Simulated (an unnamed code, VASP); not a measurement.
Hf4F: VASP beside the unnamed code

File INCAR:

```
SYSTEM = Hf4F
  PREC = Accurate
  ENCUT = 640
  EDIFF = 1E-6
  ISMEAR = 0
  SIGMA = 0.1
  LREAL = .False.
  LASPH = .True.
  NELM = 300
  ALGO = Normal
  ISIF = 2
  LWAVE = .False.
  LCHARG = .True.
  LDIPOL = .True.
  IDIPOL = 3
  DIPOL = 0.5 0.5 0.369
  GGA = PE
  LVHAR = .True.
  LVACPOTAV = .True.
  NBANDS = 32
  GGA_COMPAT = .False.
  NELMDL = -8
  AMIX = 0.1
  BMIX = 1E-4
  AMIX_MAG = 0.4
  BMIX_MAG = 1E-4
  KPAR = 4
```

File KPOINTS:

```
Automatic mesh
0
Gamma
  9 9 1
  0 0 0
```

POSCAR

```
Hf4F
1.0
    3.2048170381      0.0000000000      0.0000000000
   -1.6024085190      2.7754529695      0.0000000000
    0.0000000000      0.0000000000     24.5281466259
Hf F
4 1
Direct
    0.6666666667      0.3333333333      0.1630779553
    0.3333333333      0.6666666667      0.2663815885
    0.6666666667      0.3333333333      0.3732987945
    0.3333333333      0.6666666667      0.4699966451
    1.0000000000      0.0000000000      0.5706972826
```

Input for the unnamed code:

```yaml
crystal:
  lattice:
    - [3.2048170381, 0.0, 0.0]
    - [-1.602408519, 2.7754529695, 0.0]
    - [0.0, 0.0, 24.5281466259]
  atoms:
    - { symbol: Hf, position: [0.6666666667, 0.3333333333, 0.1630779553] }
    - { symbol: Hf, position: [0.3333333333, 0.6666666667, 0.2663815885] }
    - { symbol: Hf, position: [0.6666666667, 0.3333333333, 0.3732987945] }
    - { symbol: Hf, position: [0.3333333333, 0.6666666667, 0.4699966451] }
    - { symbol: F, position: [1.0, 0.0, 0.5706972826] }
basis:
  ecutwfc: 420
kpoints:
  mp_grid: { grid: [9, 9, 1] }
hamiltonian:
  xc: pbe
scf:
  occupations: { method: gaussian, width: 0.1 }
output:
  forces: true
  eigenvalues: true
efield:
  axis: 3
  dipole_correction: true
  ramp_width: 0.04
```

Alike in both runs: task single point; functional PBE; k mesh 9 × 9 × 1; occupations gaussian, width 0.1 eV; no spin polarisation.

|  | VASP | unnamed code |
| --- | --- | --- |
| version | VASP 6.6.1 | unnamed code |
| potentials or method | VASP PAW PBE potentials, release 64 (Hf_pv, F) | scalar-relativistic, plane waves, PAW |
| plane-wave cutoff (eV) | 640 | 420 |
| valence electrons in the cell | 47 | 111 |

```csv
,VASP,unnamed code,unnamed code less VASP
gap on the k mesh at the Fermi level (eV),none,none,-
rms of the force components (eV/Å),1.403,1.412,+0.0091
"work function, face that differs most (eV)",10.39,10.38,-0.012
```

Atom by atom the forces differ by 0.019 eV/Å (rms over components). A gap of «none» marks a metal or a gap that the smearing closes. VASP's potentials hold 47 valence electrons a cell and the unnamed code's 111, so a difference there can come from the potentials and not from the codes.

Spin-orbit coupling is off throughout.

Time and hardware:

- unnamed code: 16 s of wall time on 1 thread of an Arm Neoverse V2, started by `dft run input.yaml --threads 1 --pin off --max-ram 3072MiB --backend cpu --events-out ev --progress --plain --runs-dir out`.

Each time is that of a single run on a shared host, so it is rough. A time includes anything else that the run computed. The unnamed code was a development build. These times show the scale of the cost.
